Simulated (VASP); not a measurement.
# BaOs in VASP: notebook

The runs below take BaOs through single point, with PBEsol.

Everything below comes from runs of VASP 6.6.1. Logs are shortened: lines on timing, memory, paths and dates and some standing lists are left out, and cuts for length are marked.

**1. The cell of the first run**

It takes space group P4/mmm (No. 123, tetragonal). The conventional cell has a = 3.631 Å, b = 3.631 Å, c = 3.667 Å, α = 90.00°, β = 90.00°, γ = 90.00°. Ba (site symmetry 4/mmm) has 8 Os at 3.15 Å and 6 Ba at 3.63 to 3.67 Å within 4.2 Å. Within 4.2 Å of Os (site symmetry 4/mmm) lie 8 Ba at 3.15 Å and 6 Os at 3.63 to 3.67 Å.

**2. Single point, PBEsol**

INCAR

```
  PREC = Accurate
  ENCUT = 600
  EDIFF = 1E-6
  ISMEAR = 0
  SIGMA = 0.05
  LREAL = False
  LASPH = True
  NELM = 120
  ALGO = Normal
  ISIF = 2
  LWAVE = False
  LCHARG = False
  GGA = PS
  NBANDS = 16
  GGA_COMPAT = False
```

KPOINTS

```
Automatic mesh
0
Gamma
  8 8 8
```

POSCAR

```
BaOs
1.0
    3.6668143066      0.0000000000      0.0000000000
    0.0000000000      3.6305092145      0.0000000000
    0.0000000000      0.0000000000      3.6305092145
Ba Os
1 1
Direct
    0.0000000000      0.0000000000      0.0000000000
    0.5000000000      0.5000000000      0.5000000000
```

Potentials or basis: VASP PAW PBE potentials, release 64 (Ba_sv, Os).

On the command line:

```bash
> cat potpaw_PBE.64/Ba_sv/POTCAR potpaw_PBE.64/Os/POTCAR > POTCAR
> mpirun -np 1 vasp_std > vasp.out
```

OUTCAR:

```text
PREC = Accurate
   ENCUT = 600
   EDIFF = 1E-6
   ISMEAR = 0
   LREAL = False
   LASPH = True
   NELM = 120
   ISIF = 2
   GGA = PS

 ion  position               nearest neighbor table
   1  0.000  0.000  0.000-   2 3.15   2 3.15   2 3.15   2 3.15   2 3.15   2 3.15   2 3.15   2 3.15

   2  0.500  0.500  0.500-   1 3.15   1 3.15   1 3.15   1 3.15   1 3.15   1 3.15   1 3.15   1 3.15

  LATTYP: Found a simple tetragonal cell.
 ALAT       =     3.6305092145
 C/A-ratio  =     1.0100000000

  Lattice vectors:

 A1 = (   0.0000000000,   3.6305092145,   0.0000000000)
 A2 = (   0.0000000000,   0.0000000000,   3.6305092145)
 A3 = (   3.6668143066,   0.0000000000,   0.0000000000)

Analysis of symmetry for initial positions (statically):
=====================================================================
 Subroutine PRICEL returns:
 Original cell was already a primitive cell.

 Routine SETGRP: Setting up the symmetry group for a
 simple tetragonal supercell.

 Subroutine GETGRP returns: Found 16 space group operations
 (whereof 16 operations were pure point group operations)
 out of a pool of 16 trial point group operations.

The static configuration has the point symmetry D_4h.

Analysis of symmetry for dynamics (positions and initial velocities):
=====================================================================
 Subroutine PRICEL returns:
 Original cell was already a primitive cell.

 Routine SETGRP: Setting up the symmetry group for a
 simple tetragonal supercell.

 Subroutine GETGRP returns: Found 16 space group operations
 (whereof 16 operations were pure point group operations)
 out of a pool of 16 trial point group operations.

The dynamic configuration has the point symmetry D_4h.

 Subroutine INISYM returns: Found 16 space group operations
 (whereof 16 operations are pure point group operations),
 and found     1 'primitive' translations

----------------------------------------------------------------------------------------

                                     Primitive cell

  volume of cell :      48.3308

  direct lattice vectors                    reciprocal lattice vectors
     3.666814307  0.000000000  0.000000000     0.272716292  0.000000000  0.000000000
     0.000000000  3.630509214  0.000000000     0.000000000  0.275443455  0.000000000
     0.000000000  0.000000000  3.630509214     0.000000000  0.000000000  0.275443455

  length of vectors
     3.666814307  3.630509214  3.630509214     0.272716292  0.275443455  0.275443455

  position of ions in fractional coordinates (direct lattice)
     0.000000000  0.000000000  0.000000000
     0.500000000  0.500000000  0.500000000

  ion indices of the primitive-cell ions
   primitive index   ion index
                 1           1
                 2           2

----------------------------------------------------------------------------------------

 KPOINTS: Automatic mesh

Automatic generation of k-mesh.
 Grid dimensions read from file:
 generate k-points for:    8    8    8

 Generating k-lattice:

  Cartesian coordinates                     Fractional coordinates (reciprocal lattice)
     0.034089536  0.000000000  0.000000000     0.125000000  0.000000000  0.000000000
     0.000000000  0.034430432  0.000000000     0.000000000  0.125000000  0.000000000
     0.000000000  0.000000000  0.034430432     0.000000000  0.000000000  0.125000000

  Length of vectors
     0.034089536  0.034430432  0.034430432

  Shift w.r.t. Gamma in fractional coordinates (k-lattice)
     0.000000000  0.000000000  0.000000000

 Subroutine IBZKPT returns following result:
 ===========================================

 Found     75 irreducible k-points:

 Following reciprocal coordinates:
            Coordinates               Weight
  0.000000  0.000000  0.000000      1.000000
  0.125000  0.000000  0.000000      2.000000
  0.250000  0.000000  0.000000      2.000000
  0.375000  0.000000  0.000000      2.000000
  0.500000  0.000000  0.000000      1.000000
  0.000000  0.125000  0.000000      4.000000
[... 16 lines left out ...]
  0.250000  0.500000  0.000000      4.000000
  0.375000  0.500000  0.000000      4.000000
 [... further k-points ...]
   k-points           NKPTS =     75   k-points in BZ     NKDIM =     75   number of bands    NBANDS=     16
   number of dos      NEDOS =    301   number of ions     NIONS =      2
   total plane-waves  NPLWV =  27000
   dimension x,y,z NGX =    30 NGY =   30 NGZ =   30
   dimension x,y,z NGXF=    60 NGYF=   60 NGZF=   60
   ions per type =               1   1
   NGX,Y,Z   is equivalent  to a cutoff of  13.60, 13.74, 13.74 a.u.
   NGXF,Y,Z  is equivalent  to a cutoff of  27.20, 27.47, 27.47 a.u.
 SYSTEM =  unknown system
   PREC   = accura    normal or accurate (medium, high low for compatibility)
   ISTART =      0    job   : 0-new  1-cont  2-samecut
   ICHARG =      2    charge: 1-file 2-atom 10-const
   ISPIN  =      1    spin polarized calculation?
   LNONCOLLINEAR =      F non collinear calculations
   LSORBIT =      F    spin-orbit coupling
   LASPH  =      T    aspherical Exc in radial PAW
   ENCUT  =  600.0 eV  44.10 Ry    6.64 a.u.   7.32  7.25  7.25*2*pi/ulx,y,z
   NELM   =    120;   NELMIN=  2; NELMDL= -5     # of ELM steps
   EDIFF  = 0.1E-05   stopping-criterion for ELM
   LREAL  =      F    real-space projection
   EDIFFG = 0.1E-04   stopping-criterion for IOM
   NSW    =      0    number of steps for IOM
   IBRION =     -1    ionic relax: 0-MD 1-quasi-New 2-CG
   NFREE  =      0    steps in history (QN), initial steepest desc. (CG)
   ISIF   =      2    stress and relaxation
   ISYM   =      2    0-nonsym 1-usesym 2-fastsym
   POTIM  = 0.5000    time-step for ionic-motion
   TEBEG  =    0.0;   TEEND  =   0.0 temperature during run
   PSTRESS=    0.0 pullay stress
   NELECT =      18.0000    total number of electrons
   NUPDOWN=      -1.0000    fix difference up-down
   EMIN   =  10.00;   EMAX   =-10.00  energy-range for DOS
   EFERMI =   0.00;   METHOD = LEGACY
   ISMEAR =     0;   SIGMA  =   0.05  broadening in eV -4-tet -1-fermi 0-gaus
   EFERMI_NEDOS =   21; number of points for ismear=-14 and -15
   IALGO  =     38    algorithm
   IMIX   =      4    mixing-type and parameters
     AMIX     =   0.40;   BMIX     =  1.00
     AMIX_MAG =   1.60;   BMIX_MAG =  1.00
  volume/ion in A,a.u.               =      24.17       163.08
  Fermi-wavevector in a.u.,A,eV,Ry     =   1.177853  2.225819 18.875867  1.387337
  Thomas-Fermi vector in A             =   2.314192
   LORBIT       =      0    0 simple, 1 ext, 2 COOP (PROOUT), +10 PAW based schemes
   GGA     = PS    functional components
   LHFCALC =     F    Hartree Fock is set to
   AEXX    =    0.0000 exact exchange contribution
   IVDW    =     0    specifies the selected vdW correction
   LEPSILON=     F    determine dielectric tensor
   LRPA    =     F    only Hartree local field effects (RPA)
 non-spin polarized calculation
 Gauss-broadening in eV      SIGMA  =   0.05
  energy-cutoff  :      600.00
  volume of cell :       48.33
 maximum number of plane-waves:      1636
 NGX is ok and might be reduce to    30

 number of electron      17.9999999 magnetization

 Free energy of the ion-electron system (eV)
  ---------------------------------------------------
  ext. energy  EPLUGINS =         0.00000000
  ---------------------------------------------------
  free energy    TOTEN  =       -11.10289642 eV

  energy without entropy =      -11.09810093  energy(sigma->0) =      -11.10049868

 E-fermi :   4.0620     XC(G=0): -11.1894

 val. band max:        4.0508089499   @ k =   0.3750   0.0000   0.0000
 cond. band min:       4.0642162468   @ k =   0.1250   0.3750   0.0000
 fundamental gap:      0.0134072969
 Fermi energy:         4.0620183630

 k-point     1 :       0.0000    0.0000    0.0000
  band No.  band energies     occupation
      1     -22.4256      2.00000
      2      -7.1160      2.00000
      3      -7.0663      2.00000
      4      -7.0663      2.00000
      5      -0.1930      2.00000
      6       1.2891      2.00000
[... 8 lines left out ...]
     15      13.0099      0.00000
     16      13.2495      0.00000

 k-point     2 :       0.1250    0.0000    0.0000
  band No.  band energies     occupation
      1     -22.3998      2.00000
      2      -7.4429      2.00000
      3      -7.0577      2.00000
      4      -7.0577      2.00000
      5       0.2189      2.00000
      6       1.4071      2.00000
[... 8 lines left out ...]
     15      12.0129      0.00000
     16      13.0810      0.00000

 k-point     3 :       0.2500    0.0000    0.0000
  band No.  band energies     occupation
      1     -22.3364      2.00000
      2      -8.1186      2.00000
      3      -7.0369      2.00000
      4      -7.0369      2.00000
      5       1.2060      2.00000
      6       1.6895      2.00000
[... 8 lines left out ...]
     15      11.3577      0.00000
     16      12.6233      0.00000

 k-point     4 :       0.3750    0.0000    0.0000
  band No.  band energies     occupation
      1     -22.2714      2.00000
      2      -8.6902      2.00000
      3      -7.0162      2.00000
      4      -7.0162      2.00000
      5       2.0401      2.00000
      6       2.4481      2.00000
[... 8 lines left out ...]
     15      12.1924      0.00000
     16      12.6806      0.00000
[... 324 lines left out ...]
 k-point    22 :       0.1250    0.5000    0.0000
  band No.  band energies     occupation
      1     -22.2085      2.00000
      2      -8.8779      2.00000
      3      -7.2654      2.00000
      4      -6.9560      2.00000
      5       2.1387      2.00000
      6       3.0023      2.00000
[... 8 lines left out ...]
     15      12.0157      0.00000
     16      14.4683      0.00000

 k-point    23 :       0.2500    0.5000    0.0000
  band No.  band energies     occupation
      1     -22.1605      2.00000
      2      -8.7028      2.00000
      3      -7.7545      2.00000
      4      -6.8679      2.00000
      5       1.4272      2.00000
      6       2.6530      2.00000
[... 8 lines left out ...]
     15      12.1740      0.00000
     16      13.9327      0.00000

 k-point    24 :       0.3750    0.5000    0.0000
  band No.  band energies     occupation
      1     -22.1116      2.00000
      2      -8.5141      2.00000
      3      -8.1934      2.00000
      4      -6.7760      2.00000
      5       0.6829      2.00000
      6       2.2865      2.00000
[... 8 lines left out ...]
     15      12.3083      0.00000
     16      13.5658      0.00000

 [... further k-points ...]
[... 5 lines left out ...]
  --------------------------------------------------------------------------------------
  -------------------------------------------------------------------------------------
  Total        0.5732103      0.6089748      0.6089748     -0.0000000      0.0000000      0.0000000
  in kB       19.0020540     20.1876558     20.1876558     -0.0000000      0.0000000      0.0000000
  external PRESSURE =      19.7924552 kB  Pullay stress =       0.0000000 kB

 VOLUME and BASIS-vectors are now :
 -----------------------------------------------------------------------------
  energy-cutoff  :      600.00
  volume of cell :       48.33
      direct lattice vectors                 reciprocal lattice vectors
     3.666814307  0.000000000  0.000000000     0.272716292  0.000000000  0.000000000
     0.000000000  3.630509214  0.000000000     0.000000000  0.275443455  0.000000000
     0.000000000  0.000000000  3.630509214     0.000000000  0.000000000  0.275443455

 POSITION                                       TOTAL-FORCE (eV/Angst)
 -----------------------------------------------------------------------------------
      0.00000      0.00000      0.00000         0.000000      0.000000      0.000000
      1.83341      1.81525      1.81525         0.000000      0.000000      0.000000
 -----------------------------------------------------------------------------------
    total drift:                                0.000000      0.000000     -0.000000

  FREE ENERGIE OF THE ION-ELECTRON SYSTEM (eV)
  ---------------------------------------------------
  free  energy   TOTEN  =       -11.1028964224 eV

  energy  without entropy=      -11.0981009346  energy(sigma->0) =      -11.10049868
```

It took 41 s on 1 thread of Intel Xeon (Emerald Rapids), shared host; peak memory 0.23 GiB.

Results:

| Item | Value |
| --- | --- |
| Free energy | -11.1029 eV |
| Pressure | 2.0 GPa |
| Band gap on the k mesh | zero (bands 9 and 10 overlap by 1.27 eV) |

Levels at points of the mesh, in eV from the Fermi level:
```
           k point  band 7  band 8  band 9  band 10  band 11  band 12
(0.00, 0.00, 0.00)   -2.76   -0.32   -0.32    -0.27     4.11     4.21
(0.50, 0.00, 0.00)   -0.21   -0.06   -0.06     0.04     1.16     1.91
(0.00, 0.50, 0.00)   -0.20   -0.10   -0.09     0.01     1.26     1.95
(0.50, 0.50, 0.00)   -1.33   -1.32    0.70     0.86     4.22     4.27
(0.00, 0.50, 0.50)   -1.40   -1.40    0.76     0.93     4.24     4.24
(0.50, 0.50, 0.50)   -0.16   -0.05   -0.02    -0.02     0.77     0.82
```

Caveat: the PAW data sets were made with another functional, which shifts forces and pressure a little; spin-orbit coupling is left out, which moves the levels of the heavy elements.

**3. Single point, PBEsol (22.97 Å³/atom)**

This run uses another cell than the first one, of 22.97 Å³/atom.

INCAR

```
SYSTEM = BaOs
ALGO     = Normal         ! electronic algorithm
EDIFF    = 1E-6           ! SCF threshold, eV
ENCUT    = 600            ! plane-wave cutoff, eV
GGA      = PS             ! functional
GGA_COMPAT= .FALSE.      
ISIF     = 2              ! what is computed and relaxed
ISMEAR   = 0              ! smearing method
LASPH    = .TRUE.         ! aspherical terms in the spheres
LCHARG   = .FALSE.        ! write CHGCAR
LREAL    = .FALSE.        ! projectors in reciprocal space
LWAVE    = .FALSE.        ! write WAVECAR
NBANDS   = 16             ! bands
NELM     = 120            ! most SCF steps
PREC     = Accurate       ! precision mode
SIGMA    = 0.05           ! smearing width, eV
```

KPOINTS

```
k-points
0
G
  8 8 8
  0 0 0
```

POSCAR

```
BaOs
1.0
    3.5814422643      0.0000000000      0.0000000000
    0.0000000000      3.5814422643      0.0000000000
    0.0000000000      0.0000000000      3.5814422643
Ba Os
1 1
Direct
    0.0000000000      0.0000000000      0.0000000000
    0.5000000000      0.5000000000      0.5000000000
```

Potentials or basis: VASP PAW PBE potentials, release 64 (Ba_sv, Os).

On the command line:

```bash
> cat potpaw_PBE.64/Ba_sv/POTCAR potpaw_PBE.64/Os/POTCAR > POTCAR
> mpirun -np 1 vasp_std > vasp.out
```

Run time: 29 s. Hardware: 1 thread of Intel Xeon 8481C, shared host; peak memory 0.19 GiB.

The run converged. Its results:

- Free energy: -11.0441 eV
- Pressure: 6.1 GPa
- Band gap on the k mesh: zero (bands 9 and 10 overlap by 1.31 eV)

Levels at points of the mesh, in eV from the Fermi level:
| k point | band 7 | band 8 | band 9 | band 10 | band 11 | band 12 |
| --- | --- | --- | --- | --- | --- | --- |
| (0.00, 0.00, 0.00) | -3.06 | -0.39 | -0.39 | -0.39 | 4.23 | 4.23 |
| (0.50, 0.00, 0.00) | -0.20 | -0.09 | -0.09 | -0.04 | 1.37 | 1.78 |
| (0.50, 0.50, 0.00) | -1.53 | -1.53 | 0.75 | 0.91 | 4.49 | 4.49 |
| (0.50, 0.50, 0.50) | -0.33 | 0.02 | 0.02 | 0.02 | 0.81 | 0.81 |

Caveat: the cell stands under pressure; the PAW data sets were made with another functional, which shifts forces and pressure a little; spin-orbit coupling is left out, which moves the levels of the heavy elements.

(Part 1 of 2 ends here.)

The gap in the log of VASP goes by the Fermi energy; the results here count the filled bands.